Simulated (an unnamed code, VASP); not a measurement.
# V2O5: VASP beside the unnamed code

Contents of INCAR:

```
SYSTEM = V2O5
PREC     = Accurate       ! precision mode
ENCUT    = 1340           ! plane-wave cutoff, eV
EDIFF    = 1E-6           ! SCF threshold, eV
ISMEAR   = 0              ! smearing method
SIGMA    = 0.02           ! smearing width, eV
LREAL    = .False.        ! projectors in reciprocal space
LASPH    = .True.         ! aspherical terms in the spheres
NELM     = 120            ! most SCF steps
ALGO     = Normal         ! electronic algorithm
ISIF     = 2              ! what is computed and relaxed
LWAVE    = .False.        ! write WAVECAR
LCHARG   = .False.        ! write CHGCAR
GGA      = PS             ! functional
NBANDS   = 37             ! bands
GGA_COMPAT= .False.
```

File KPOINTS:

```
regular mesh
0
Gamma
  6 6 6
  0 0 0
```

Contents of POSCAR:

```
V2O5
1.0
    5.8995046092      0.0000000000      0.0000000000
   -2.9497523046      5.1091208613      0.0000000000
    0.0000000000      0.0000000000      4.8602249770
V O
2 5
Direct
    0.3333333333      0.6666666667      0.3806826199
    0.6666666667      0.3333333333      0.3806826199
    0.3333333333      0.6666666667      0.0541274032
    0.0000000000      0.5000000000      0.4897980747
    0.5000000000      0.5000000000      0.4897980747
    0.5000000000      0.0000000000      0.4897980747
    0.6666666667      0.3333333333      0.0541274032
```

Input for the unnamed code:

```yaml
crystal:
  lattice:
    - [5.8995046092, 0.0, 0.0]
    - [-2.9497523046, 5.1091208613, 0.0]
    - [0.0, 0.0, 4.860224977]
  atoms:
    - { symbol: V, position: [0.3333333333, 0.6666666667, 0.3806826199] }
    - { symbol: V, position: [0.6666666667, 0.3333333333, 0.3806826199] }
    - { symbol: O, position: [0.3333333333, 0.6666666667, 0.0541274032] }
    - { symbol: O, position: [0.0, 0.5, 0.4897980747] }
    - { symbol: O, position: [0.5, 0.5, 0.4897980747] }
    - { symbol: O, position: [0.5, 0.0, 0.4897980747] }
    - { symbol: O, position: [0.6666666667, 0.3333333333, 0.0541274032] }
basis:
  ecutwfc: 420
kpoints:
  mp_grid: { grid: [6, 6, 6] }
  band_path:
    path:
      - [[0.0, 0.0, 0.0], [0.5, 0.0, 0.0], [0.33333333, 0.33333333, 0.0], [0.0, 0.0, 0.0], [0.0, 0.0, 0.5], [0.5, 0.0, 0.5], [0.33333333, 0.33333333, 0.5], [0.0, 0.0, 0.5]]
      - [[0.5, 0.0, 0.5], [0.5, 0.0, 0.0]]
      - [[0.33333333, 0.33333333, 0.5], [0.33333333, 0.33333333, 0.0]]
    npoints: 14
hamiltonian:
  xc: pbesol
scf:
  occupations: { method: gaussian, width: 0.02 }
  n_extra_bands: 17
output:
  forces: true
  stress: true
  eigenvalues: true
  populations: true
  dos: { projected: true, de: 0.02, nscf_kmesh: { grid: [9, 9, 9] } }
  bader: true
```

Alike in both runs: task single point; functional PBEsol; k mesh 6 × 6 × 6; occupations gaussian, width 0.02 eV; no spin polarisation.

|  | VASP | unnamed code |
| --- | --- | --- |
| version | VASP 6.6.1 | unnamed code |
| potentials or method | VASP PAW PBE potentials, release 64 (V_sv, O_h), cutoff 1340 eV | scalar-relativistic, plane waves, PAW |
| valence electrons in the cell | 56 | 56 |

The unnamed code gave:

```
gap on the k mesh at the Fermi level (eV)                     : 2.77
least direct gap on the mesh (eV)                             : 2.89
pressure (GPa)                                                : -2.4
traceless stress, the component that is largest in VASP (GPa) : -0.15
rms of the force components (eV/Å)                            : 0.173
```

Task: Estimate VASP's values.

Result: gap on the k mesh at the Fermi level (eV): 2.76; least direct gap on the mesh (eV): 2.88; pressure (GPa): -2.1; traceless stress, the component that is largest in VASP (GPa): 0.13; rms of the force components (eV/Å): 0.112.

VASP's potentials were made for PBE, not for PBEsol. Atom by atom the forces differ by 0.078 eV/Å (rms over components).

Time and hardware:

|  | VASP | unnamed code |
| --- | --- | --- |
| wall time | not given | 135 s |
| run on | 1 core | 1 thread |
| processor | Intel Xeon Platinum 8259CL (Skylake/Cascade Lake) | Arm Neoverse V2 |
| launch command | `mpirun -np 1 vasp_std > vasp.out` | `dft run input.yaml --threads 1 --pin off --max-ram 2560MiB --backend cpu --events-out ev --progress --plain --runs-dir out` |

Each run was timed once on a host shared with other jobs, which can slow it. A time includes anything else that the run computed. The unnamed code was a development build. These times show the scale of the cost.
